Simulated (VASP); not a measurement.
Set up this calculation in VASP 6.6.1, as the native input.

```yaml
Task: single point
Functional: PBE
Potentials_or_basis: VASP PAW PBE potentials, release 64 (Cd)
Cutoff: 520 eV
k_mesh: 9 × 9 × 9
Occupations: fermi-dirac, width 0.08 eV
Spin: collinear spin
Starting_moments: "[-4.0, -4.0] μB"
Dipole_correction: no
Further_INCAR_settings: ALGO = Normal; EDIFF = 1e-06; NBANDS = 23
```

The structure of Cd lies in POSCAR:

```
Cd
1.0
    0.0000000000      3.3676045377      3.3676045377
    3.3676045377      0.0000000000      3.3676045377
    3.3676045377      3.3676045377      0.0000000000
Cd
2
Direct
    0.0000000000      0.0000000000      0.0000000000
    0.2500000000      0.2500000000      0.2500000000
```

This isn't the form of Cd at room conditions, which is hcp.

The input as run:

INCAR

```
SYSTEM = Cd
PREC = Accurate
ENCUT = 520
EDIFF = 1E-6
ISMEAR = -1
SIGMA = 0.08
LREAL = .False.
LASPH = .True.
NELM = 150
ALGO = Normal
ISIF = 2
LWAVE = .False.
LCHARG = .False.
ISPIN = 2
MAGMOM = -4 -4
LORBIT = 11
GGA = PE
NBANDS = 23
```

KPOINTS

```
Automatic mesh
0
Gamma
  9 9 9
  0 0 0
```

Potentials or basis: VASP PAW PBE potentials, release 64 (Cd).

Run with:

```sh
$ cat potpaw_PBE.64/Cd/POTCAR > POTCAR
$ mpirun -np 1 vasp_std > vasp.out
```

Results of the run:

```yaml
Pressure: -0.2 GPa
Band_gap_on_the_k_mesh: zero (filled and empty bands overlap)
Net_moment: 0.00 μB per cell
Valence_electrons_inside_the_program's_atomic_spheres: Cd 10.30
```

Wall time 110 s on 1 thread of Intel(R) Xeon(R) Platinum 8259CL CPU @ 2.50GHz (Skylake/Cascade Lake), with other jobs on the host, peak memory 0.28 GiB.
